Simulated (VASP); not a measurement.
# WS2 in VASP: relaxation of the atoms with LDA

Aim: the relaxation of the atoms of WS2 with LDA.

Everything below comes from runs of VASP 6.6.1. Logs are shortened: lines on timing, memory, paths and dates and some standing lists are left out, and cuts for length are marked.

## 1. The cell of the first run

The cell holds a slab with vacuum, 3 atoms: a = 3.156 Å, b = 3.156 Å, c = 17.121 Å, α = 90.00°, β = 90.00°, γ = 120.00°.

## 2. Relaxation of the atoms, LDA (49.24 Å³/atom)

The input, INCAR:

```
SYSTEM = WS2
PREC = Accurate
ENCUT = 450
EDIFF = 1E-7
ISMEAR = 0
SIGMA = 0.01
LREAL = .FALSE.
LASPH = .TRUE.
NELM = 120
ALGO = Normal
ISIF = 2
LWAVE = .FALSE.
LCHARG = .FALSE.
GGA = CA
IBRION = 2
NSW = 100
EDIFFG = -0.002
GGA_COMPAT = .FALSE.
NELMIN = 4
```

The input, KPOINTS:

```
regular mesh
0
G
  6 6 2
  0 0 0
```

The input, POSCAR:

```
WS2
1.0
    3.1564556652      0.0000000000      0.0000000000
   -1.5782278326      2.7335707920      0.0000000000
    0.0000000000      0.0000000000     17.1209691524
W S
1 2
Direct
    0.0000000000      0.0000000000      0.0000000000
    0.3333333333      0.6666666667      0.9079497491
    0.3333333333      0.6666666667      0.0920502509
```

Potentials or basis: VASP PAW LDA potentials, release 64 (W_sv, S).

On the command line:

```
$ cat potpaw_LDA.64/W_sv/POTCAR potpaw_LDA.64/S/POTCAR > POTCAR
$ mpirun -np 1 vasp_std > vasp.out
```

OUTCAR:

```text
SYSTEM = WS2
   PREC = Accurate
   ENCUT = 450
   EDIFF = 1E-7
   ISMEAR = 0
   LREAL = .FALSE.
   LASPH = .TRUE.
   NELM = 120
   ISIF = 2
   GGA = CA
   IBRION = 2
   NSW = 100
   EDIFFG = -0.002
   NELMIN = 4

 ion  position               nearest neighbor table
   1  0.000  0.000  0.000-   2 2.41   3 2.41   2 2.41   3 2.41   2 2.41   3 2.41
   2  0.333  0.667  0.908-   1 2.41   1 2.41   1 2.41
   3  0.333  0.667  0.092-   1 2.41   1 2.41   1 2.41

  LATTYP: Found a hexagonal cell.
 ALAT       =     3.1564556652
 C/A-ratio  =     5.4241120321

  Lattice vectors:

 A1 = (   3.1564556652,   0.0000000000,   0.0000000000)
 A2 = (  -1.5782278326,   2.7335707920,   0.0000000000)
 A3 = (   0.0000000000,   0.0000000000,  17.1209691524)

Analysis of symmetry for initial positions (statically):
=====================================================================
 Subroutine PRICEL returns:
 Original cell was already a primitive cell.

 Routine SETGRP: Setting up the symmetry group for a
 hexagonal supercell.

 Subroutine GETGRP returns: Found 12 space group operations
 (whereof 12 operations were pure point group operations)
 out of a pool of 24 trial point group operations.

The static configuration has the point symmetry D_3h.

Analysis of symmetry for dynamics (positions and initial velocities):
=====================================================================
 Subroutine PRICEL returns:
 Original cell was already a primitive cell.

 Routine SETGRP: Setting up the symmetry group for a
 hexagonal supercell.

 Subroutine GETGRP returns: Found 12 space group operations
 (whereof 12 operations were pure point group operations)
 out of a pool of 24 trial point group operations.

The dynamic configuration has the point symmetry D_3h.

 Subroutine INISYM returns: Found 12 space group operations
 (whereof 12 operations are pure point group operations),
 and found     1 'primitive' translations

----------------------------------------------------------------------------------------

                                     Primitive cell

  volume of cell :     147.7265

  direct lattice vectors                    reciprocal lattice vectors
     3.156455665  0.000000000  0.000000000     0.316811039  0.182910939  0.000000000
    -1.578227833  2.733570792  0.000000000     0.000000000  0.365821878  0.000000000
     0.000000000  0.000000000 17.120969152     0.000000000  0.000000000  0.058407909

  length of vectors
     3.156455665  3.156455665 17.120969152     0.365821878  0.365821878  0.058407909

  position of ions in fractional coordinates (direct lattice)
     0.000000000  0.000000000  0.000000000
     0.333333333  0.666666667  0.907949749
     0.333333333  0.666666667  0.092050251

  ion indices of the primitive-cell ions
   primitive index   ion index
                 1           1
                 2           2
                 3           3

----------------------------------------------------------------------------------------

 KPOINTS: regular mesh

Automatic generation of k-mesh.
 Grid dimensions read from file:
 generate k-points for:    6    6    2

 Generating k-lattice:

  Cartesian coordinates                     Fractional coordinates (reciprocal lattice)
     0.052801840  0.030485156  0.000000000     0.166666667  0.000000000  0.000000000
     0.000000000  0.060970313  0.000000000     0.000000000  0.166666667  0.000000000
     0.000000000  0.000000000  0.029203954     0.000000000  0.000000000  0.500000000

  Length of vectors
     0.060970313  0.060970313  0.029203954

  Shift w.r.t. Gamma in fractional coordinates (k-lattice)
     0.000000000  0.000000000  0.000000000

 Subroutine IBZKPT returns following result:
 ===========================================

 Found     14 irreducible k-points:

 Following reciprocal coordinates:
            Coordinates               Weight
  0.000000  0.000000  0.000000      1.000000
  0.166667  0.000000  0.000000      6.000000
  0.333333 -0.000000  0.000000      6.000000
  0.500000  0.000000  0.000000      3.000000
  0.166667  0.166667  0.000000      6.000000
  0.333333  0.166667  0.000000     12.000000
  0.333333  0.333333  0.000000      2.000000
  0.000000  0.000000  0.500000      1.000000
  0.166667  0.000000  0.500000      6.000000
  0.333333 -0.000000  0.500000      6.000000
  0.500000  0.000000  0.500000      3.000000
  0.166667  0.166667  0.500000      6.000000
  0.333333  0.166667  0.500000     12.000000
  0.333333  0.333333  0.500000      2.000000
   k-points           NKPTS =     14   k-points in BZ     NKDIM =     14   number of bands    NBANDS=     17
   number of dos      NEDOS =    301   number of ions     NIONS =      3
   total plane-waves  NPLWV =  69120
   dimension x,y,z NGX =    24 NGY =   24 NGZ =  120
   dimension x,y,z NGXF=    48 NGYF=   48 NGZF=  240
   ions per type =               1   2
   NGX,Y,Z   is equivalent  to a cutoff of  12.64, 12.64, 11.65 a.u.
   NGXF,Y,Z  is equivalent  to a cutoff of  25.28, 25.28, 23.30 a.u.
 SYSTEM =  WS2
   PREC   = accura    normal or accurate (medium, high low for compatibility)
   ISTART =      0    job   : 0-new  1-cont  2-samecut
   ICHARG =      2    charge: 1-file 2-atom 10-const
   ISPIN  =      1    spin polarized calculation?
   LNONCOLLINEAR =      F non collinear calculations
   LSORBIT =      F    spin-orbit coupling
   LASPH  =      T    aspherical Exc in radial PAW
   ENCUT  =  450.0 eV  33.07 Ry    5.75 a.u.   5.46  5.46 29.61*2*pi/ulx,y,z
   NELM   =    120;   NELMIN=  4; NELMDL= -5     # of ELM steps
   EDIFF  = 0.1E-06   stopping-criterion for ELM
   LREAL  =      F    real-space projection
   EDIFFG = -.2E-02   stopping-criterion for IOM
   NSW    =    100    number of steps for IOM
   IBRION =      2    ionic relax: 0-MD 1-quasi-New 2-CG
   NFREE  =      1    steps in history (QN), initial steepest desc. (CG)
   ISIF   =      2    stress and relaxation
   ISYM   =      2    0-nonsym 1-usesym 2-fastsym
   POTIM  = 0.5000    time-step for ionic-motion
   TEBEG  =    0.0;   TEEND  =   0.0 temperature during run
   PSTRESS=    0.0 pullay stress
   NELECT =      26.0000    total number of electrons
   NUPDOWN=      -1.0000    fix difference up-down
   EMIN   =  10.00;   EMAX   =-10.00  energy-range for DOS
   EFERMI =   0.00;   METHOD = LEGACY
   ISMEAR =     0;   SIGMA  =   0.01  broadening in eV -4-tet -1-fermi 0-gaus
   EFERMI_NEDOS =   21; number of points for ismear=-14 and -15
   IALGO  =     38    algorithm
   IMIX   =      4    mixing-type and parameters
     AMIX     =   0.40;   BMIX     =  1.00
     AMIX_MAG =   1.60;   BMIX_MAG =  1.00
  volume/ion in A,a.u.               =      49.24       332.30
  Fermi-wavevector in a.u.,A,eV,Ry     =   0.917445  1.733719 11.452085  0.841705
  Thomas-Fermi vector in A             =   2.042414
   LORBIT       =      0    0 simple, 1 ext, 2 COOP (PROOUT), +10 PAW based schemes
   GGA     = CA    functional components
   LHFCALC =     F    Hartree Fock is set to
   AEXX    =    0.0000 exact exchange contribution
   IVDW    =     0    specifies the selected vdW correction
   LEPSILON=     F    determine dielectric tensor
   LRPA    =     F    only Hartree local field effects (RPA)
 conjugate gradient relaxation of ions
 non-spin polarized calculation
 Gauss-broadening in eV      SIGMA  =   0.01
  energy-cutoff  :      450.00
  volume of cell :      147.73
 maximum number of plane-waves:      3264
 NGX is ok and might be reduce to    24
   NGX = 11   NGY = 11   NGZ = 59

--------------------------------------- Ionic step        1  -------------------------------------------

 number of electron      25.9999998 magnetization

 Free energy of the ion-electron system (eV)
  ---------------------------------------------------
  ext. energy  EPLUGINS =         0.00000000
  ---------------------------------------------------
  free energy    TOTEN  =       -26.12951540 eV

  energy without entropy =      -26.12951540  energy(sigma->0) =      -26.12951540

------------------------ aborting loop because EDIFF is reached ----------------------------------------

  FORCE on cell =-STRESS in cart. coord.  units (eV):
  Direction    XX          YY          ZZ          XY          YZ          ZX
  --------------------------------------------------------------------------------------
  -------------------------------------------------------------------------------------
  Total       -1.4709807     -1.4709807     -1.5719024      0.0000000      0.0000000      0.0000000
  in kB      -15.9536177    -15.9536177    -17.0481712      0.0000000      0.0000000      0.0000000
  external PRESSURE =     -16.3184688 kB  Pullay stress =       0.0000000 kB

 VOLUME and BASIS-vectors are now :
 -----------------------------------------------------------------------------
  energy-cutoff  :      450.00
  volume of cell :      147.73
      direct lattice vectors                 reciprocal lattice vectors
     3.156455665  0.000000000  0.000000000     0.316811039  0.182910939  0.000000000
    -1.578227833  2.733570792  0.000000000     0.000000000  0.365821878  0.000000000
     0.000000000  0.000000000 17.120969152     0.000000000  0.000000000  0.058407909
[... 38 lines left out ...]
 POSITION                                       TOTAL-FORCE (eV/Angst)
 -----------------------------------------------------------------------------------
      1.57823      2.73357     17.12097        -0.000000      0.000000      0.000000
     -0.00000      1.82238     15.56857         0.000000      0.000000      0.015418
     -0.00000      1.82238      1.55239         0.000000      0.000000     -0.015418
 -----------------------------------------------------------------------------------
    total drift:                                0.000000     -0.000000     -0.000000

  FREE ENERGIE OF THE ION-ELECTRON SYSTEM (eV)
  ---------------------------------------------------
  free  energy   TOTEN  =       -26.1415384053 eV

  energy  without entropy=      -26.1415384053  energy(sigma->0) =      -26.14153841

--------------------------------------- Ionic step        3  -------------------------------------------

 number of electron      25.9999995 magnetization

 Free energy of the ion-electron system (eV)
  ---------------------------------------------------
  ext. energy  EPLUGINS =         0.00000000
  ---------------------------------------------------
  free energy    TOTEN  =       -26.14155005 eV

  energy without entropy =      -26.14155005  energy(sigma->0) =      -26.14155005

 E-fermi :  -1.2279     XC(G=0):  -4.6027

 val. band max:       -1.4217488549   @ k =   0.3333   0.3333   0.0000
 cond. band min:       0.4365324228   @ k =   0.3333   0.3333   0.5000
 fundamental gap:      1.8582812777
 Fermi energy:        -1.2279019051

 k-point     1 :       0.0000    0.0000    0.0000
  band No.  band energies     occupation
      1     -74.8963      2.00000
      2     -39.4368      2.00000
      3     -39.2469      2.00000
      4     -39.2469      2.00000
      5     -16.2173      2.00000
      6     -14.4747      2.00000
[... 9 lines left out ...]
     16       1.7850      0.00000
     17       1.7850      0.00000
[... 280 lines left out ...]
 POSITION                                       TOTAL-FORCE (eV/Angst)
 -----------------------------------------------------------------------------------
      0.00000      0.00000      0.00000        -0.000000      0.000000      0.000000
     -0.00000      1.82238     15.56932         0.000000      0.000000     -0.000122
     -0.00000      1.82238      1.55165         0.000000      0.000000      0.000122
 -----------------------------------------------------------------------------------
    total drift:                                0.000000     -0.000000     -0.000000

  FREE ENERGIE OF THE ION-ELECTRON SYSTEM (eV)
  ---------------------------------------------------
  free  energy   TOTEN  =       -26.1415500461 eV

  energy  without entropy=      -26.1415500461  energy(sigma->0) =      -26.14155005

 reached required accuracy - stopping structural energy minimisation
```

Wall time 2.7 min (1 thread of Oxide Virtual Turin-like, shared host); peak memory 0.18 GiB.

Results:

```
Free energy               : -26.1416 eV
Energy gained by relaxing : 4.0 meV/atom
Ionic steps               : 3
Band gap on the k mesh    : 1.86 eV
```

The path:
```csv
step,energy change (eV),largest force (eV/Å),pressure (GPa)
1,0.0000,0.4891,-1.63
2,-0.0120,0.0154,-0.70
3,-0.0120,0.0001,-0.68
```

Final structure:
```
W S
1.0
     3.15646    0.00000    0.00000
    -1.57823    2.73357    0.00000
     0.00000    0.00000   17.12097
W S
1 2
Cartesian
  0.0000 0.0000 0.0000
  0.0000 1.8224 15.5693
  0.0000 1.8224 1.5517
```

Caveat: there is no dipole correction, which matters where the two faces differ; spin-orbit coupling is left out, which moves the levels of the heavy elements.
